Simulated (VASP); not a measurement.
# GaAs (F-43m) in VASP: notebook

Aim: see how the results for GaAs move with the level of theory and the settings. Levels: LDA, PBEsol. Tasks: single point.

All numbers are computed with VASP 6.6.1; they aren't measurements. Logs are shortened: lines on timing, memory, paths and dates and some standing lists are left out, and cuts for length are marked.

**1. The cell of the first run**

It takes space group F-43m (No. 216, cubic). The conventional cell has a = 5.603 Å, b = 5.603 Å, c = 5.603 Å, α = 90.00°, β = 90.00°, γ = 90.00°. Within 3.2 Å of Ga (site symmetry -43m) lie 4 As at 2.43 Å. As (site symmetry -43m) has 4 Ga at 2.43 Å within 3.2 Å.

**2. Single point, LDA**

Contents of INCAR:

```
SYSTEM = GaAs
ALGO = Normal
EDIFF = 1E-6
ENCUT = 500
GGA_COMPAT = .FALSE.
ISIF = 2
ISMEAR = 0
LASPH = .TRUE.
LCHARG = .FALSE.
LREAL = .FALSE.
LWAVE = .FALSE.
NBANDS = 16
NELM = 120
PREC = Accurate
SIGMA = 0.02
```

Contents of KPOINTS:

```
k-points
0
G
  12 12 12
  0 0 0
```

Contents of POSCAR:

```
GaAs
1.0
    0.0000000000      2.8016907953      2.8016907953
    2.8016907953      0.0000000000      2.8016907953
    2.8016907953      2.8016907953      0.0000000000
Ga As
1 1
Direct
    0.0000000000      0.0000000000      0.0000000000
    0.7500000000      0.7500000000      0.7500000000
```

Potentials or basis: VASP PAW LDA potentials, release 64 (Ga_d, As).

Launch:

```bash
$ cat potpaw_LDA.64/Ga_d/POTCAR potpaw_LDA.64/As/POTCAR > POTCAR
$ mpirun -np 1 vasp_std > vasp.out
```

OUTCAR:

```text
SYSTEM = GaAs
   EDIFF = 1E-6
   ENCUT = 500
   ISIF = 2
   ISMEAR = 0
   LASPH = .TRUE.
   LREAL = .FALSE.
   NELM = 120
   PREC = Accurate

 ion  position               nearest neighbor table
   1  0.000  0.000  0.000-   2 2.43   2 2.43   2 2.43   2 2.43
   2  0.750  0.750  0.750-   1 2.43   1 2.43   1 2.43   1 2.43

  LATTYP: Found a face centered cubic cell.
 ALAT       =     5.6033815906

  Lattice vectors:

 A1 = (   0.0000000000,   2.8016907953,   2.8016907953)
 A2 = (   2.8016907953,   0.0000000000,   2.8016907953)
 A3 = (   2.8016907953,   2.8016907953,   0.0000000000)

Analysis of symmetry for initial positions (statically):
=====================================================================
 Subroutine PRICEL returns:
 Original cell was already a primitive cell.

 Routine SETGRP: Setting up the symmetry group for a
 face centered cubic supercell.

 Subroutine GETGRP returns: Found 24 space group operations
 (whereof 24 operations were pure point group operations)
 out of a pool of 48 trial point group operations.

The static configuration has the point symmetry T_d .

Analysis of symmetry for dynamics (positions and initial velocities):
=====================================================================
 Subroutine PRICEL returns:
 Original cell was already a primitive cell.

 Routine SETGRP: Setting up the symmetry group for a
 face centered cubic supercell.

 Subroutine GETGRP returns: Found 24 space group operations
 (whereof 24 operations were pure point group operations)
 out of a pool of 48 trial point group operations.

The dynamic configuration has the point symmetry T_d .

 Subroutine INISYM returns: Found 24 space group operations
 (whereof 24 operations are pure point group operations),
 and found     1 'primitive' translations

----------------------------------------------------------------------------------------

                                     Primitive cell

  volume of cell :      43.9836

  direct lattice vectors                    reciprocal lattice vectors
     0.000000000  2.801690795  2.801690795    -0.178463662  0.178463662  0.178463662
     2.801690795  0.000000000  2.801690795     0.178463662 -0.178463662  0.178463662
     2.801690795  2.801690795  0.000000000     0.178463662  0.178463662 -0.178463662

  length of vectors
     3.962189120  3.962189120  3.962189120     0.309108130  0.309108130  0.309108130

  position of ions in fractional coordinates (direct lattice)
     0.000000000  0.000000000  0.000000000
     0.750000000  0.750000000  0.750000000

  ion indices of the primitive-cell ions
   primitive index   ion index
                 1           1
                 2           2

----------------------------------------------------------------------------------------

 KPOINTS: k-points

Automatic generation of k-mesh.
 Grid dimensions read from file:
 generate k-points for:   12   12   12

 Generating k-lattice:

  Cartesian coordinates                     Fractional coordinates (reciprocal lattice)
    -0.014871972  0.014871972  0.014871972     0.083333333  0.000000000  0.000000000
     0.014871972 -0.014871972  0.014871972     0.000000000  0.083333333  0.000000000
     0.014871972  0.014871972 -0.014871972     0.000000000  0.000000000  0.083333333

  Length of vectors
     0.025759011  0.025759011  0.025759011

  Shift w.r.t. Gamma in fractional coordinates (k-lattice)
     0.000000000  0.000000000  0.000000000

 Subroutine IBZKPT returns following result:
 ===========================================

 Found     72 irreducible k-points:

 Following reciprocal coordinates:
            Coordinates               Weight
  0.000000  0.000000  0.000000      1.000000
  0.083333  0.000000  0.000000      8.000000
  0.166667  0.000000  0.000000      8.000000
  0.250000  0.000000  0.000000      8.000000
  0.333333  0.000000  0.000000      8.000000
  0.416667  0.000000  0.000000      8.000000
[... 16 lines left out ...]
  0.500000  0.166667  0.000000     24.000000
 -0.416667  0.166667  0.000000     24.000000
 [... further k-points ...]
   k-points           NKPTS =     72   k-points in BZ     NKDIM =     72   number of bands    NBANDS=     16
   number of dos      NEDOS =    301   number of ions     NIONS =      2
   total plane-waves  NPLWV =  27000
   dimension x,y,z NGX =    30 NGY =   30 NGZ =   30
   dimension x,y,z NGXF=    60 NGYF=   60 NGZF=   60
   ions per type =               1   1
   NGX,Y,Z   is equivalent  to a cutoff of  12.59, 12.59, 12.59 a.u.
   NGXF,Y,Z  is equivalent  to a cutoff of  25.17, 25.17, 25.17 a.u.
 SYSTEM =  GaAs
   PREC   = accura    normal or accurate (medium, high low for compatibility)
   ISTART =      0    job   : 0-new  1-cont  2-samecut
   ICHARG =      2    charge: 1-file 2-atom 10-const
   ISPIN  =      1    spin polarized calculation?
   LNONCOLLINEAR =      F non collinear calculations
   LSORBIT =      F    spin-orbit coupling
   LASPH  =      T    aspherical Exc in radial PAW
   ENCUT  =  500.0 eV  36.75 Ry    6.06 a.u.   7.22  7.22  7.22*2*pi/ulx,y,z
   NELM   =    120;   NELMIN=  2; NELMDL= -5     # of ELM steps
   EDIFF  = 0.1E-05   stopping-criterion for ELM
   LREAL  =      F    real-space projection
   EDIFFG = 0.1E-04   stopping-criterion for IOM
   NSW    =      0    number of steps for IOM
   IBRION =     -1    ionic relax: 0-MD 1-quasi-New 2-CG
   NFREE  =      0    steps in history (QN), initial steepest desc. (CG)
   ISIF   =      2    stress and relaxation
   ISYM   =      2    0-nonsym 1-usesym 2-fastsym
   POTIM  = 0.5000    time-step for ionic-motion
   TEBEG  =    0.0;   TEEND  =   0.0 temperature during run
   PSTRESS=    0.0 pullay stress
   NELECT =      18.0000    total number of electrons
   NUPDOWN=      -1.0000    fix difference up-down
   EMIN   =  10.00;   EMAX   =-10.00  energy-range for DOS
   EFERMI =   0.00;   METHOD = LEGACY
   ISMEAR =     0;   SIGMA  =   0.02  broadening in eV -4-tet -1-fermi 0-gaus
   EFERMI_NEDOS =   21; number of points for ismear=-14 and -15
   IALGO  =     38    algorithm
   IMIX   =      4    mixing-type and parameters
     AMIX     =   0.40;   BMIX     =  1.00
     AMIX_MAG =   1.60;   BMIX_MAG =  1.00
  volume/ion in A,a.u.               =      21.99       148.41
  Fermi-wavevector in a.u.,A,eV,Ry     =   1.215445  2.296859 20.099990  1.477308
  Thomas-Fermi vector in A             =   2.350832
   LORBIT       =      0    0 simple, 1 ext, 2 COOP (PROOUT), +10 PAW based schemes
   GGA     = CA    functional components
   LHFCALC =     F    Hartree Fock is set to
   AEXX    =    0.0000 exact exchange contribution
   IVDW    =     0    specifies the selected vdW correction
   LEPSILON=     F    determine dielectric tensor
   LRPA    =     F    only Hartree local field effects (RPA)
 non-spin polarized calculation
 Gauss-broadening in eV      SIGMA  =   0.02
  energy-cutoff  :      500.00
  volume of cell :       43.98
 maximum number of plane-waves:      1139
 NGX is ok and might be reduce to    30
   NGX = 15   NGY = 15   NGZ = 15

 number of electron      18.0000013 magnetization

 Free energy of the ion-electron system (eV)
  ---------------------------------------------------
  ext. energy  EPLUGINS =         0.00000000
  ---------------------------------------------------
  free energy    TOTEN  =        -9.64197154 eV

  energy without entropy =       -9.64197154  energy(sigma->0) =       -9.64197154

 E-fermi :   4.2131     XC(G=0): -10.0314

 val. band max:        4.0595316903   @ k =   0.0000   0.0000   0.0000
 cond. band min:       4.5949183285   @ k =   0.0000   0.0000   0.0000
 fundamental gap:      0.5353866381
 Fermi energy:         4.2130860038

 k-point     1 :       0.0000    0.0000    0.0000
  band No.  band energies     occupation
      1     -10.9184      2.00000
      2     -10.9184      2.00000
      3     -10.9184      2.00000
      4     -10.8336      2.00000
      5     -10.8336      2.00000
      6      -8.9002      2.00000
[... 8 lines left out ...]
     15      14.2986      0.00000
     16      14.2986      0.00000

 k-point     2 :       0.0833    0.0000    0.0000
  band No.  band energies     occupation
      1     -10.9253      2.00000
      2     -10.9167      2.00000
      3     -10.9167      2.00000
      4     -10.8337      2.00000
      5     -10.8337      2.00000
      6      -8.8153      2.00000
[... 8 lines left out ...]
     15      13.7027      0.00000
     16      13.7027      0.00000

 k-point     3 :       0.1667    0.0000    0.0000
  band No.  band energies     occupation
      1     -10.9429      2.00000
      2     -10.9120      2.00000
      3     -10.9120      2.00000
      4     -10.8338      2.00000
      5     -10.8338      2.00000
      6      -8.5676      2.00000
[... 8 lines left out ...]
     15      13.1269      0.00000
     16      13.1269      0.00000

 k-point     4 :       0.2500    0.0000    0.0000
  band No.  band energies     occupation
      1     -10.9650      2.00000
      2     -10.9063      2.00000
      3     -10.9063      2.00000
      4     -10.8333      2.00000
      5     -10.8333      2.00000
      6      -8.1807      2.00000
[... 8 lines left out ...]
     15      13.1086      0.00000
     16      13.1086      0.00000
[... 324 lines left out ...]
 k-point    22 :       0.4167    0.1667    0.0000
  band No.  band energies     occupation
      1     -11.0014      2.00000
      2     -10.8941      2.00000
      3     -10.8900      2.00000
      4     -10.8410      2.00000
      5     -10.8270      2.00000
      6      -7.2932      2.00000
[... 8 lines left out ...]
     15      15.0309      0.00000
     16      15.9467      0.00000

 k-point    23 :       0.5000    0.1667    0.0000
  band No.  band energies     occupation
      1     -11.0086      2.00000
      2     -10.8933      2.00000
      3     -10.8887      2.00000
      4     -10.8378      2.00000
      5     -10.8280      2.00000
      6      -6.9175      2.00000
[... 8 lines left out ...]
     15      15.6378      0.00000
     16      16.0383      0.00000

 k-point    24 :      -0.4167    0.1667    0.0000
  band No.  band energies     occupation
      1     -11.0086      2.00000
      2     -10.8936      2.00000
      3     -10.8897      2.00000
      4     -10.8346      2.00000
      5     -10.8307      2.00000
      6      -6.8559      2.00000
[... 8 lines left out ...]
     15      14.4883      0.00000
     16      15.1638      0.00000

 [... further k-points ...]

------------------------ aborting loop because EDIFF is reached ----------------------------------------

  FORCE on cell =-STRESS in cart. coord.  units (eV):
  Direction    XX          YY          ZZ          XY          YZ          ZX
  --------------------------------------------------------------------------------------
  -------------------------------------------------------------------------------------
  Total        0.0850906      0.0850906      0.0850906      0.0000000      0.0000000     -0.0000000
  in kB        3.0995709      3.0995709      3.0995709      0.0000000      0.0000000     -0.0000000
  external PRESSURE =       3.0995709 kB  Pullay stress =       0.0000000 kB

 VOLUME and BASIS-vectors are now :
 -----------------------------------------------------------------------------
  energy-cutoff  :      500.00
  volume of cell :       43.98
      direct lattice vectors                 reciprocal lattice vectors
     0.000000000  2.801690795  2.801690795    -0.178463662  0.178463662  0.178463662
     2.801690795  0.000000000  2.801690795     0.178463662 -0.178463662  0.178463662
     2.801690795  2.801690795  0.000000000     0.178463662  0.178463662 -0.178463662

 POSITION                                       TOTAL-FORCE (eV/Angst)
 -----------------------------------------------------------------------------------
      0.00000      0.00000      0.00000        -0.000000     -0.000000     -0.000000
      4.20254      4.20254      4.20254         0.000000      0.000000      0.000000
 -----------------------------------------------------------------------------------
    total drift:                                0.000000      0.000000      0.000000

  FREE ENERGIE OF THE ION-ELECTRON SYSTEM (eV)
  ---------------------------------------------------
  free  energy   TOTEN  =        -9.6419715367 eV

  energy  without entropy=       -9.6419715367  energy(sigma->0) =       -9.64197154
```

It took 42 s on 1 thread of Intel Xeon (Emerald Rapids), shared host; peak memory 0.18 GiB.

What came out:

```yaml
Free_energy: -9.6420 eV
Pressure: 0.3 GPa
Band_gap_on_the_k_mesh: 0.54 eV
```

Caveat: semilocal functionals underestimate gaps, and a narrow one can read as zero. A k mesh can miss the band edges.

[end of part 1 of 2]
